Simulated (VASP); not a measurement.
**HC64 (a cell with a defect): single point with PBEsol**

System: HC64 (a cell with a defect).

```
C H
1.0
     7.10761    0.00000    0.00000
     0.00000    7.10761    0.00000
     0.00000    0.00000    7.10761
C H
64 1
Direct
  0.00037 0.00024 0.00021
  0.00028 0.00015 0.49917
  0.00031 0.50039 0.99918
  0.00020 0.50015 0.49993
  0.50052 0.00018 0.99918
  0.50028 0.00007 0.49993
  0.50022 0.50008 0.99561
  0.49982 0.49969 0.50377
  0.12534 0.12522 0.12518
  0.12561 0.12547 0.62487
  0.12443 0.62577 0.12516
  0.12530 0.62613 0.62467
  0.62589 0.12430 0.12516
  0.62627 0.12518 0.62467
  0.62198 0.62184 0.12819
  0.62540 0.62527 0.62571
  0.24944 0.24931 0.99870
  0.25037 0.25022 0.49992
  0.25037 0.75052 0.99963
  0.24681 0.75197 0.50136
  0.75065 0.25024 0.99963
  0.75210 0.24667 0.50136
  0.75211 0.75197 0.99606
  0.74984 0.74972 0.49910
  0.37556 0.37541 0.12481
  0.37549 0.37536 0.62672
  0.37549 0.87734 0.12475
  0.37519 0.87543 0.62482
  0.87748 0.37536 0.12475
  0.87557 0.37506 0.62482
  0.87556 0.87543 0.12446
  0.87533 0.87520 0.62460
  0.24993 0.00020 0.24979
  0.25094 0.00024 0.74963
  0.24637 0.50011 0.24948
  0.24993 0.50039 0.74956
  0.75067 0.00006 0.24955
  0.74990 0.00015 0.74955
  0.75453 0.49966 0.24907
  0.75067 0.50015 0.74945
  0.37591 0.12432 0.37515
  0.37591 0.12520 0.87460
  0.37886 0.62191 0.37131
  0.37591 0.62575 0.87370
  0.87541 0.12516 0.37553
  0.87560 0.12549 0.87488
  0.87646 0.62526 0.37467
  0.87540 0.62615 0.87456
  0.00032 0.24979 0.24979
  0.00037 0.25082 0.74963
  0.00018 0.75053 0.24955
  0.00030 0.74977 0.74955
  0.50024 0.24623 0.24948
  0.50052 0.24980 0.74956
  0.49979 0.75439 0.24907
  0.50030 0.75053 0.74945
  0.12444 0.37577 0.37515
  0.12534 0.37578 0.87460
  0.12530 0.87527 0.37553
  0.12561 0.87546 0.87488
  0.62204 0.37874 0.37129
  0.62588 0.37578 0.87370
  0.62540 0.87633 0.37467
  0.62627 0.87527 0.87456
  0.50473 0.50459 0.25390
```

- Program: VASP 6.6.1
- Task: single point
- Functional: PBEsol
- Potentials or basis: VASP PAW PBE potentials, release 64 (C, H)
- Cutoff: 520 eV
- k mesh: 1 × 1 × 1, shifted
- Occupations: fermi-dirac, width 0.05 eV
- Spin: no spin polarisation

| Property | Result |
| --- | --- |
| Largest force | 0.506 eV/Å |

Forces on the atoms (eV/Å):
```
C    0.076  0.077  0.051
C    0.040  0.039  0.058
C    0.077  0.126  0.078
C    0.022  0.101  0.069
C    0.123  0.074  0.080
C    0.104  0.020  0.069
C   -0.072 -0.073  0.176
C    0.181  0.180  0.236
C   -0.003 -0.004 -0.149
C   -0.056 -0.054 -0.058
C   -0.076 -0.111 -0.152
C   -0.111 -0.177  0.023
C   -0.106 -0.078 -0.154
C   -0.181 -0.116  0.023
C    0.013  0.016 -0.192
C   -0.122 -0.126  0.012
C   -0.149 -0.151 -0.145
C    0.073  0.077  0.032
C    0.072  0.038  0.074
C    0.478  0.108  0.113
C    0.038  0.073  0.074
C    0.110  0.481  0.115
C    0.114  0.116  0.470
C    0.132  0.126  0.137
C    0.128  0.137  0.122
C   -0.056 -0.057 -0.177
C   -0.051 -0.180 -0.062
C   -0.169 -0.101 -0.105
C   -0.181 -0.051 -0.061
C   -0.103 -0.170 -0.106
C   -0.098 -0.098 -0.183
C   -0.054 -0.055 -0.062
C    0.067  0.076  0.125
C    0.060  0.076  0.080
C    0.177 -0.076 -0.071
C    0.067  0.125  0.083
C    0.072  0.018  0.093
C    0.051  0.042  0.039
C    0.242  0.188  0.192
C    0.074  0.097  0.017
C   -0.147 -0.091 -0.101
C   -0.149 -0.002 -0.004
C   -0.199  0.017  0.007
C   -0.157 -0.108 -0.082
C    0.025 -0.117 -0.176
C   -0.063 -0.060 -0.058
C    0.016 -0.126 -0.121
C    0.022 -0.185 -0.115
C    0.074  0.072  0.128
C    0.080  0.058  0.079
C    0.020  0.075  0.095
C    0.034  0.049  0.038
C   -0.076  0.179 -0.070
C    0.123  0.067  0.080
C    0.190  0.241  0.193
C    0.090  0.074  0.017
C   -0.085 -0.149 -0.101
C   -0.005 -0.149 -0.005
C   -0.118  0.027 -0.177
C   -0.056 -0.059 -0.059
C    0.015 -0.201  0.009
C   -0.105 -0.159 -0.081
C   -0.130  0.017 -0.125
C   -0.183  0.022 -0.113
H   -0.223 -0.225 -0.225
```

Levels at points of the mesh, in eV from the Fermi level:
| k point | band 125 | band 126 | band 127 | band 128 | band 129 | band 130 | band 131 | band 132 | band 133 | band 134 |
| --- | --- | --- | --- | --- | --- | --- | --- | --- | --- | --- |
| (0.25, 0.25, 0.25) | -5.75 | -5.75 | -4.60 | -4.60 | -0.89 | 0.87 | 0.87 | 1.01 | 1.17 | 1.17 |

It took 7.9 min on 1 thread of Intel Xeon 8481C, on a shared host, peak memory 0.45 GiB.

Caveat: the cell carries a net charge on a neutralising background, which shifts energy and pressure; the cell is charged against a uniform background, so pressure and absolute levels hang on convention; the PAW data sets were made with another functional, which shifts forces and pressure a little.
